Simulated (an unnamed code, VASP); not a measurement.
**CoC18: VASP beside the unnamed code**

```xyz
19
Lattice="7.3980 0.0000 0.0000 -3.6990 6.4069 0.0000 0.0000 0.0000 11.0000" Properties=species:S:1:pos:R:3 pbc="T T T"
C     0.0032   -0.0242    1.0220
C     1.2332    0.6755    1.0209
C    -1.2447    2.1064    1.0250
C    -0.0078    2.8200    0.9993
C    -2.4658    4.2531    1.0266
C    -1.2447    4.9684    1.0250
C     2.4632   -0.0242    1.0220
C     3.7022    0.6922    1.0220
C     1.2332    2.1013    0.9982
C     2.4742    2.8200    0.9993
C    -0.0078    4.2548    0.9993
C     1.2332    4.9735    0.9982
C     4.9322   -0.0075    1.0209
C     6.1622    0.6922    1.0220
C     3.7111    2.1064    1.0250
C     4.9322    2.8218    1.0266
C     2.4742    4.2548    0.9993
C     3.7111    4.9684    1.0250
Co    1.2332    3.5375    2.5434
```

Alike in both runs: functional PBE; k mesh 2 × 2 × 1; occupations fermi-dirac, width 0.02 eV; collinear spin.

The unnamed code relaxed the structure, and its values are those at the end. VASP's run is a single point on that final structure, the one shown.

|  | VASP | unnamed code |
| --- | --- | --- |
| version | VASP 6.6.1 | unnamed code |
| potentials or method | VASP PAW PBE potentials, release 64 (C, Co) | scalar-relativistic, plane waves, PAW |
| plane-wave cutoff (eV) | 520 | 420 |
| valence electrons in the cell | 81 | 89 |

VASP gave:

| Item | Value |
| --- | --- |
| rms of the force components (eV/Å) | 0.007 |
| net moment per atom (μB) | 0.10 |
| size of the moment on the site where the two differ most (μB) | 1.38 |

Question: Estimate the unnamed code's values.

Answer: rms of the force components (eV/Å): 0.001; net moment per atom (μB): 0.10; size of the moment on the site where the two differ most (μB): 1.32.

Site moments also hang on the region over which each program counts them. With one functional, cell and mesh, what is left measures potentials, basis and numerics. VASP's potentials hold 81 valence electrons a cell and the unnamed code's 89, so a difference there can come from the potentials and not from the codes.

The k mesh is coarse, so the values compare programs but aren't converged.

Time and hardware:

- unnamed code: 147 s of wall time on 2 threads of an Intel Xeon 6975P-C (Granite Rapids), started by `dft run input.yaml --threads 2 --pin off --max-ram 5120MiB --backend cpu --events-out ev --progress --plain --runs-dir out`.

Each run was timed once on a host shared with other jobs, which can slow it. The unnamed code's time covers its whole relaxation, of 9 steps. The unnamed code was a development build. These times show the scale of the cost.
